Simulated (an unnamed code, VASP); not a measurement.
**SnO2: VASP beside the unnamed code**

Contents of INCAR:

```
SYSTEM = SnO2
PREC = Accurate
ENCUT = 520
EDIFF = 1E-7
ISMEAR = 0
SIGMA = 0.15
LREAL = .FALSE.
LASPH = .TRUE.
NELM = 100
ALGO = Normal
ISIF = 2
LWAVE = .FALSE.
LCHARG = .TRUE.
GGA = PE
LELF = .TRUE.
LVHAR = .TRUE.
NBANDS = 20
```

File KPOINTS:

```
regular mesh
0
G
  16 16 16
  0 0 0
```

Contents of POSCAR:

```
SnO2
1.0
   -0.0128582621      2.5716524213      2.5716524213
    2.5716524213     -0.0128582621      2.5716524213
    2.5587941592      2.5587941592      0.0000000000
Sn O
1 2
Direct
    0.0000000000      0.0000000000      0.0000000000
    0.2500000000      0.2500000000      0.2500000000
    0.7500000000      0.7500000000      0.7500000000
```

Input for the unnamed code:

```yaml
crystal:
  lattice:
    - [-0.0128582621, 2.5716524213, 2.5716524213]
    - [2.5716524213, -0.0128582621, 2.5716524213]
    - [2.5587941592, 2.5587941592, 0.0]
  atoms:
    - { symbol: Sn, position: [0.0, 0.0, 0.0] }
    - { symbol: O, position: [0.25, 0.25, 0.25] }
    - { symbol: O, position: [0.75, 0.75, 0.75] }
basis:
  ecutwfc: 420
kpoints:
  mp_grid: { grid: [16, 16, 16] }
hamiltonian:
  xc: pbe
scf:
  occupations: { method: gaussian, width: 0.15 }
output:
  forces: true
  stress: true
  eigenvalues: true
```

Change from the starting cell: strain -0.0100 x Voigt [0, 0, 0, 0, 0, 1], atoms carried along.

Alike in both runs: task single point; functional PBE; k mesh 16 × 16 × 16; occupations gaussian, width 0.15 eV; no spin polarisation.

```csv
,VASP,unnamed code
version,VASP 6.6.1,unnamed code
potentials or method,"VASP PAW PBE potentials, release 64 (Sn_d, O)","scalar-relativistic, plane waves, PAW"
plane-wave cutoff (eV),520,420
valence electrons in the cell,26,26
```

```tsv
	VASP	unnamed code	unnamed code less VASP
gap on the k mesh at the Fermi level (eV)	none	none	-
pressure (GPa)	0.5	0.0	-0.54
traceless stress, the component that is largest in VASP (GPa)	0.16	0.12	-0.034
rms of the force components (eV/Å)	0.010	0.009	-0.0013
```

Atom by atom the forces differ by 0.001 eV/Å (rms over components). A gap of «none» marks a metal or a gap that the smearing closes. With one functional, cell and mesh, what is left measures potentials, basis and numerics.

Run times:

- unnamed code: 17 s of wall time on 1 thread of an Intel Xeon Platinum 8259CL (Skylake/Cascade Lake), started by `dft run input.yaml --threads 1 --pin off --max-ram 2560MiB --backend cpu --events-out ev --progress --plain --runs-dir out`.

Each run was timed once on a shared host, so it is rough. A run may also have computed things that aren't shown. The unnamed code was a development build. These times show the scale of the cost.
